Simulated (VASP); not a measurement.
# AlCu (rocksalt type) (Fm-3m) in VASP: further runs

Runs on AlCu (rocksalt type). Level: PBE. Tasks: single point, relaxation of cell and atoms.

All numbers are computed with VASP 6.6.1; they aren't measurements. Logs are shortened: lines on timing, memory, paths and dates and some standing lists are left out, and cuts for length are marked.

### Step 1. The cell of the first run

The structure is cubic, space group Fm-3m (No. 225). Conventional cell: a = 4.303 Å, b = 4.303 Å, c = 4.303 Å, α = 90.00°, β = 90.00°, γ = 90.00°. Within 2.8 Å of Cu (site symmetry m-3m) lie 6 Al at 2.15 Å. Al (site symmetry m-3m) has 6 Cu at 2.15 Å within 2.8 Å.

### Step 2. Single point, PBE

The input, INCAR:

```
SYSTEM = AlCu
PREC = Accurate ; ENCUT = 520
EDIFF = 1E-7 ; ISMEAR = -1
SIGMA = 0.1 ; LREAL = .FALSE.
LASPH = .TRUE. ; NELM = 100
ALGO = Normal ; ISIF = 2
LWAVE = .FALSE. ; LCHARG = .FALSE.
GGA = PE ; NBANDS = 14
```

The input, KPOINTS:

```
regular mesh
0
G
  15 15 15
  0 0 0
```

The input, POSCAR:

```
AlCu
1.0
    0.0000000000      2.1514710287      2.1514710287
    2.1514710287      0.0000000000      2.1514710287
    2.1514710287      2.1514710287      0.0000000000
Cu Al
1 1
Direct
    0.0000000000      0.0000000000      0.0000000000
    0.5000000000      0.5000000000      0.5000000000
```

Potentials or basis: VASP PAW PBE potentials, release 64 (Cu, Al).

Launch:

```
$ cat potpaw_PBE.64/Cu/POTCAR potpaw_PBE.64/Al/POTCAR > POTCAR
$ mpirun -np 1 vasp_std > vasp.out
```

OUTCAR:

```text
SYSTEM = AlCu
   PREC = Accurate
   ENCUT = 520
   EDIFF = 1E-7
   ISMEAR = -1
   LREAL = .FALSE.
   LASPH = .TRUE.
   NELM = 100
   ISIF = 2
   GGA = PE

 ion  position               nearest neighbor table
   1  0.000  0.000  0.000-   2 2.15   2 2.15   2 2.15   2 2.15   2 2.15   2 2.15
   2  0.500  0.500  0.500-   1 2.15   1 2.15   1 2.15   1 2.15   1 2.15   1 2.15

  LATTYP: Found a face centered cubic cell.
 ALAT       =     4.3029420574

  Lattice vectors:

 A1 = (   0.0000000000,   2.1514710287,   2.1514710287)
 A2 = (   2.1514710287,   0.0000000000,   2.1514710287)
 A3 = (   2.1514710287,   2.1514710287,   0.0000000000)

Analysis of symmetry for initial positions (statically):
=====================================================================
 Subroutine PRICEL returns:
 Original cell was already a primitive cell.

 Routine SETGRP: Setting up the symmetry group for a
 face centered cubic supercell.

 Subroutine GETGRP returns: Found 48 space group operations
 (whereof 48 operations were pure point group operations)
 out of a pool of 48 trial point group operations.

The static configuration has the point symmetry O_h .

Analysis of symmetry for dynamics (positions and initial velocities):
=====================================================================
 Subroutine PRICEL returns:
 Original cell was already a primitive cell.

 Routine SETGRP: Setting up the symmetry group for a
 face centered cubic supercell.

 Subroutine GETGRP returns: Found 48 space group operations
 (whereof 48 operations were pure point group operations)
 out of a pool of 48 trial point group operations.

The dynamic configuration has the point symmetry O_h .

 Subroutine INISYM returns: Found 48 space group operations
 (whereof 48 operations are pure point group operations),
 and found     1 'primitive' translations

----------------------------------------------------------------------------------------

                                     Primitive cell

  volume of cell :      19.9176

  direct lattice vectors                    reciprocal lattice vectors
     0.000000000  2.151471029  2.151471029    -0.232399132  0.232399132  0.232399132
     2.151471029  0.000000000  2.151471029     0.232399132 -0.232399132  0.232399132
     2.151471029  2.151471029  0.000000000     0.232399132  0.232399132 -0.232399132

  length of vectors
     3.042639508  3.042639508  3.042639508     0.402527105  0.402527105  0.402527105

  position of ions in fractional coordinates (direct lattice)
     0.000000000  0.000000000  0.000000000
     0.500000000  0.500000000  0.500000000

  ion indices of the primitive-cell ions
   primitive index   ion index
                 1           1
                 2           2

----------------------------------------------------------------------------------------

 KPOINTS: regular mesh

Automatic generation of k-mesh.
 Grid dimensions read from file:
 generate k-points for:   15   15   15

 Generating k-lattice:

  Cartesian coordinates                     Fractional coordinates (reciprocal lattice)
    -0.015493275  0.015493275  0.015493275     0.066666667  0.000000000  0.000000000
     0.015493275 -0.015493275  0.015493275     0.000000000  0.066666667  0.000000000
     0.015493275  0.015493275 -0.015493275     0.000000000  0.000000000  0.066666667

  Length of vectors
     0.026835140  0.026835140  0.026835140

  Shift w.r.t. Gamma in fractional coordinates (k-lattice)
     0.000000000  0.000000000  0.000000000

 Subroutine IBZKPT returns following result:
 ===========================================

 Found    120 irreducible k-points:

 Following reciprocal coordinates:
            Coordinates               Weight
  0.000000  0.000000  0.000000      1.000000
  0.066667  0.000000  0.000000      8.000000
  0.133333  0.000000  0.000000      8.000000
  0.200000  0.000000  0.000000      8.000000
  0.266667  0.000000  0.000000      8.000000
  0.333333  0.000000  0.000000      8.000000
[... 16 lines left out ...]
  0.133333  0.133333  0.000000      6.000000
  0.200000  0.133333  0.000000     24.000000
 [... further k-points ...]
   k-points           NKPTS =    120   k-points in BZ     NKDIM =    120   number of bands    NBANDS=     14
   number of dos      NEDOS =    301   number of ions     NIONS =      2
   total plane-waves  NPLWV =  13824
   dimension x,y,z NGX =    24 NGY =   24 NGZ =   24
   dimension x,y,z NGXF=    48 NGYF=   48 NGZF=   48
   ions per type =               1   1
   NGX,Y,Z   is equivalent  to a cutoff of  13.11, 13.11, 13.11 a.u.
   NGXF,Y,Z  is equivalent  to a cutoff of  26.23, 26.23, 26.23 a.u.
 SYSTEM =  AlCu
   PREC   = accura    normal or accurate (medium, high low for compatibility)
   ISTART =      0    job   : 0-new  1-cont  2-samecut
   ICHARG =      2    charge: 1-file 2-atom 10-const
   ISPIN  =      1    spin polarized calculation?
   LNONCOLLINEAR =      F non collinear calculations
   LSORBIT =      F    spin-orbit coupling
   LASPH  =      T    aspherical Exc in radial PAW
   ENCUT  =  520.0 eV  38.22 Ry    6.18 a.u.   5.66  5.66  5.66*2*pi/ulx,y,z
   NELM   =    100;   NELMIN=  2; NELMDL= -5     # of ELM steps
   EDIFF  = 0.1E-06   stopping-criterion for ELM
   LREAL  =      F    real-space projection
   EDIFFG = 0.1E-05   stopping-criterion for IOM
   NSW    =      0    number of steps for IOM
   IBRION =     -1    ionic relax: 0-MD 1-quasi-New 2-CG
   NFREE  =      0    steps in history (QN), initial steepest desc. (CG)
   ISIF   =      2    stress and relaxation
   ISYM   =      2    0-nonsym 1-usesym 2-fastsym
   POTIM  = 0.5000    time-step for ionic-motion
   TEBEG  =    0.0;   TEEND  =   0.0 temperature during run
   PSTRESS=    0.0 pullay stress
   NELECT =      14.0000    total number of electrons
   NUPDOWN=      -1.0000    fix difference up-down
   EMIN   =  10.00;   EMAX   =-10.00  energy-range for DOS
   EFERMI =   0.00;   METHOD = LEGACY
   ISMEAR =    -1;   SIGMA  =   0.10  broadening in eV -4-tet -1-fermi 0-gaus
   EFERMI_NEDOS =   21; number of points for ismear=-14 and -15
   IALGO  =     38    algorithm
   IMIX   =      4    mixing-type and parameters
     AMIX     =   0.40;   BMIX     =  1.00
     AMIX_MAG =   1.60;   BMIX_MAG =  1.00
  volume/ion in A,a.u.               =       9.96        67.21
  Fermi-wavevector in a.u.,A,eV,Ry     =   1.455589  2.750664 28.827187  2.118738
  Thomas-Fermi vector in A             =   2.572606
   LORBIT       =      0    0 simple, 1 ext, 2 COOP (PROOUT), +10 PAW based schemes
   GGA     = PE    functional components
   LHFCALC =     F    Hartree Fock is set to
   AEXX    =    0.0000 exact exchange contribution
   IVDW    =     0    specifies the selected vdW correction
   LEPSILON=     F    determine dielectric tensor
   LRPA    =     F    only Hartree local field effects (RPA)
 non-spin polarized calculation
  energy-cutoff  :      520.00
  volume of cell :       19.92
 maximum number of plane-waves:       548
   NGX = 11   NGY = 11   NGZ = 11

 number of electron      14.0000010 magnetization

 Free energy of the ion-electron system (eV)
  ---------------------------------------------------
  ext. energy  EPLUGINS =         0.00000000
  ---------------------------------------------------
  free energy    TOTEN  =        -4.28534221 eV

  energy without entropy =       -4.26936159  energy(sigma->0) =       -4.27735190

 E-fermi :  12.9012     XC(G=0): -12.9137

 val. band max:       12.8050789527   @ k =  -0.4000   0.2667   0.0000
 cond. band min:      12.9752045642   @ k =  -0.2667   0.0667   0.0000
 fundamental gap:      0.1701256114
 Fermi energy:        12.9012016535

 k-point     1 :       0.0000    0.0000    0.0000
  band No.  band energies     occupation
      1      -0.6667      2.00000
      2       6.9974      2.00000
      3       6.9974      2.00000
      4       6.9974      2.00000
      5       7.1001      2.00000
      6       7.1001      2.00000
      7      21.1439      0.00000
      8      21.1439      0.00000
      9      21.1439      0.00000
     10      23.6956      0.00000
     11      23.6956      0.00000
     12      23.6956      0.00000
     13      24.5874      0.00000
     14      29.4642      0.00000

 k-point     2 :       0.0667    0.0000    0.0000
  band No.  band energies     occupation
      1      -0.5559      2.00000
      2       6.9680      2.00000
      3       7.0144      2.00000
      4       7.0144      2.00000
      5       7.0981      2.00000
      6       7.0981      2.00000
      7      19.9772      0.00000
      8      20.9536      0.00000
      9      20.9536      0.00000
     10      23.3525      0.00000
     11      24.0283      0.00000
     12      24.0283      0.00000
     13      26.0693      0.00000
     14      28.2396      0.00000

 k-point     3 :       0.1333    0.0000    0.0000
  band No.  band energies     occupation
      1      -0.2257      2.00000
      2       6.8836      2.00000
      3       6.9988      2.00000
      4       6.9988      2.00000
      5       7.1580      2.00000
      6       7.1580      2.00000
      7      17.8552      0.00000
      8      20.5633      0.00000
      9      20.5633      0.00000
     10      23.2459      0.00000
     11      24.7957      0.00000
     12      24.7957      0.00000
     13      26.7611      0.00000
     14      26.7611      0.00000
[... 324 lines left out ...]
 k-point    23 :       0.1333    0.1333    0.0000
  band No.  band energies     occupation
      1      -0.0802      2.00000
      2       6.8288      2.00000
      3       6.9555      2.00000
      4       7.1269      2.00000
      5       7.1269      2.00000
      6       7.1642      2.00000
      7      18.8286      0.00000
      8      18.8286      0.00000
      9      20.7604      0.00000
     10      21.1849      0.00000
     11      23.7723      0.00000
     12      26.2780      0.00000
     13      26.2780      0.00000
     14      28.4014      0.00000

 k-point    24 :       0.2000    0.1333    0.0000
  band No.  band energies     occupation
      1       0.3165      2.00000
      2       6.7331      2.00000
      3       6.8704      2.00000
      4       7.1047      2.00000
      5       7.2201      2.00000
      6       7.2887      2.00000
      7      17.2350      0.00000
      8      18.1820      0.00000
      9      20.5872      0.00000
     10      21.5047      0.00000
     11      22.3154      0.00000
     12      26.6673      0.00000
     13      27.0497      0.00000
     14      29.3068      0.00000

 [... further k-points ...]
[... 5 lines left out ...]
  --------------------------------------------------------------------------------------
  -------------------------------------------------------------------------------------
  Total       13.6782477     13.6782477     13.6782477      0.0000000     -0.0000000      0.0000000
  in kB     1100.2833574   1100.2833574   1100.2833574      0.0000000     -0.0000000      0.0000000
  external PRESSURE =    1100.2833574 kB  Pullay stress =       0.0000000 kB

 VOLUME and BASIS-vectors are now :
 -----------------------------------------------------------------------------
  energy-cutoff  :      520.00
  volume of cell :       19.92
      direct lattice vectors                 reciprocal lattice vectors
     0.000000000  2.151471029  2.151471029    -0.232399132  0.232399132  0.232399132
     2.151471029  0.000000000  2.151471029     0.232399132 -0.232399132  0.232399132
     2.151471029  2.151471029  0.000000000     0.232399132  0.232399132 -0.232399132

 POSITION                                       TOTAL-FORCE (eV/Angst)
 -----------------------------------------------------------------------------------
      0.00000      0.00000      0.00000        -0.000000      0.000000     -0.000000
      2.15147      2.15147      2.15147         0.000000     -0.000000      0.000000
 -----------------------------------------------------------------------------------
    total drift:                                0.000000     -0.000000     -0.000000

  FREE ENERGIE OF THE ION-ELECTRON SYSTEM (eV)
  ---------------------------------------------------
  free  energy   TOTEN  =        -4.2853422100 eV

  energy  without entropy=       -4.2693615911  energy(sigma->0) =       -4.27735190
```

It took 18 s on 1 thread of Intel Xeon Platinum 8375C at 2.90GHz (Ice Lake), shared host; peak memory 0.16 GiB.

What came out:

```yaml
Free_energy: -4.2853 eV
Pressure: 110.0 GPa
Band_gap_on_the_k_mesh: zero (band 7 reaches 21.14 eV, above the bottom of band 8 at 10.94 eV)
```

### Step 3. Relaxation of cell and atoms, PBE, target pressure 110 GPa, at which the enthalpy is minimised

The input, INCAR:

```
SYSTEM = AlCu
  PREC = Accurate
  ENCUT = 600
  EDIFF = 1E-7
  ISMEAR = -1
  SIGMA = 0.1
  LREAL = .False.
  LASPH = .True.
  NELM = 100
  ALGO = Normal
  ISIF = 3
  LWAVE = .False.
  LCHARG = .False.
  GGA = PE
  IBRION = 2
  NSW = 32
  EDIFFG = -0.005
  PSTRESS = 1100.0
```

The input, KPOINTS:

```
regular mesh
0
Gamma
  15 15 15
  0 0 0
```

The input, POSCAR:

```
AlCu
1.0
    0.0000000000      2.1516959835      2.1516959835
    2.1516959835      0.0000000000      2.1516959835
    2.1516959835      2.1516959835      0.0000000000
Cu Al
1 1
Direct
    0.0000000000      0.0000000000      0.0000000000
    0.5000000000      0.5000000000      0.5000000000
```

Potentials or basis: VASP PAW PBE potentials, release 64 (Cu, Al).

Launch:

```
$ cat potpaw_PBE.64/Cu/POTCAR potpaw_PBE.64/Al/POTCAR > POTCAR
$ mpirun -np 1 vasp_std > vasp.out
```

OUTCAR:

```text
SYSTEM = AlCu
   PREC = Accurate
   ENCUT = 600
   EDIFF = 1E-7
   ISMEAR = -1
   LREAL = .False.
   LASPH = .True.
   NELM = 100
   ISIF = 3
   GGA = PE
   IBRION = 2
   NSW = 32
   EDIFFG = -0.005
   PSTRESS = 1100.0

 ion  position               nearest neighbor table
   1  0.000  0.000  0.000-   2 2.15   2 2.15   2 2.15   2 2.15   2 2.15   2 2.15
   2  0.500  0.500  0.500-   1 2.15   1 2.15   1 2.15   1 2.15   1 2.15   1 2.15

  LATTYP: Found a face centered cubic cell.
 ALAT       =     4.3033919670

[... 519 lines left out ...]
      9      20.5805      0.00000
     10      21.4982      0.00000
     11      22.3081      0.00000

 [... further k-points ...]
[... 5 lines left out ...]
  --------------------------------------------------------------------------------------
  -------------------------------------------------------------------------------------
  Total       13.6716267     13.6716267     13.6716267     -0.0000000      0.0000000     -0.0000000
  in kB     1099.4058714   1099.4058714   1099.4058714     -0.0000000      0.0000000     -0.0000000
  external PRESSURE =      -0.5941286 kB  Pullay stress =    1100.0000000 kB

 VOLUME and BASIS-vectors are now :
 -----------------------------------------------------------------------------
  energy-cutoff  :      600.00
  volume of cell :       19.92
      direct lattice vectors                 reciprocal lattice vectors
     0.000000000  2.151695983  2.151695983    -0.232374835  0.232374835  0.232374835
     2.151695983  0.000000000  2.151695983     0.232374835 -0.232374835  0.232374835
     2.151695983  2.151695983  0.000000000     0.232374835  0.232374835 -0.232374835

 POSITION                                       TOTAL-FORCE (eV/Angst)
 -----------------------------------------------------------------------------------
      0.00000      0.00000      0.00000        -0.000000      0.000000      0.000000
      2.15170      2.15170      2.15170         0.000000     -0.000000     -0.000000
 -----------------------------------------------------------------------------------
    total drift:                                0.000000     -0.000000     -0.000000

  FREE ENERGIE OF THE ION-ELECTRON SYSTEM (eV)
  ---------------------------------------------------
  free  energy   TOTEN  =        -4.2899576931 eV

  energy  without entropy=       -4.2739740853  energy(sigma->0) =       -4.28196589

  enthalpy is  TOTEN    =         9.3890573126 eV   P V=       13.6790150057

 reached required accuracy - stopping structural energy minimisation
```

OSZICAR:

```text
N       E                     dE             d eps       ncg     rms          rms(c)
DAV:   1     0.657518988178E+02    0.65752E+02   -0.77301E+03  2678   0.212E+03
DAV:   2    -0.404816186625E+01   -0.69800E+02   -0.66014E+02  2688   0.259E+02
DAV:   3    -0.623294025715E+01   -0.21848E+01   -0.20929E+01  3305   0.584E+01
DAV:   4    -0.626652373185E+01   -0.33583E-01   -0.33542E-01  3476   0.603E+00
DAV:   5    -0.626730422579E+01   -0.78049E-03   -0.78045E-03  3487   0.866E-01    0.121E+01
DAV:   6    -0.574066525623E+01    0.52664E+00   -0.31000E+01  3018   0.186E+02    0.694E+00
DAV:   7    -0.433179650136E+01    0.14089E+01   -0.58957E+00  3048   0.855E+01    0.928E-01
DAV:   8    -0.431077919250E+01    0.21017E-01   -0.19210E-01  3773   0.112E+01    0.114E+00
DAV:   9    -0.428984956838E+01    0.20930E-01   -0.60044E-02  3164   0.825E+00    0.447E-02
DAV:  10    -0.428999424650E+01   -0.14468E-03   -0.11201E-03  3315   0.364E-01    0.811E-02
DAV:  11    -0.428998674130E+01    0.75052E-05   -0.20677E-05  3680   0.526E-02    0.472E-02
DAV:  12    -0.428995710468E+01    0.29637E-04   -0.15196E-04  3090   0.417E-01    0.106E-02
DAV:  13    -0.428995786700E+01   -0.76232E-06   -0.32288E-06  4061   0.394E-02    0.428E-03
DAV:  14    -0.428995761577E+01    0.25124E-06   -0.69454E-08  1626   0.818E-03    0.181E-03
DAV:  15    -0.428995769307E+01   -0.77305E-07   -0.14305E-08  1548   0.280E-03
   1 F= 0.93890573E+01 E0= 0.93970491E+01  d E =0.938906E+01
```

CONTCAR:

```text
AlCu
   1.00000000000000
     0.0000000000000000    2.1516959834999998    2.1516959834999998
     2.1516959834999998    0.0000000000000000    2.1516959834999998
     2.1516959834999998    2.1516959834999998    0.0000000000000000
  Cu              Al
     1     1
Direct
     0.0000000000000000    0.0000000000000000    0.0000000000000000
     0.5000000000000000    0.5000000000000000    0.5000000000000000

  0.00000000E+00  0.00000000E+00  0.00000000E+00
  0.00000000E+00  0.00000000E+00  0.00000000E+00
```

It took 16 s on 1 thread of Intel Xeon Platinum 8375C at 2.90GHz (Ice Lake), shared host; peak memory 0.16 GiB.

What came out:

```
Free energy             : -4.2900 eV
Pressure after relaxing : 109.9 GPa
Band gap on the k mesh  : zero (band 7 reaches 21.14 eV, above the bottom of band 8 at 10.94 eV)
```

Final structure:
```cif
data_structure
_symmetry_space_group_name_H-M 'P 1'
_symmetry_Int_Tables_number 1
_cell_length_a 3.0430
_cell_length_b 3.0430
_cell_length_c 3.0430
_cell_angle_alpha 60.000
_cell_angle_beta 60.000
_cell_angle_gamma 60.000
_cell_volume 19.92
loop_
_atom_site_label
_atom_site_type_symbol
_atom_site_fract_x
_atom_site_fract_y
_atom_site_fract_z
_atom_site_occupancy
Cu1 Cu 0.00000 0.00000 0.00000 1
Al1 Al 0.50000 0.50000 0.50000 1
```

Caveat: the relaxation stopped at its first step, so nothing moved; the cell is relaxed towards a set pressure, so the enthalpy falls and the energy may rise.
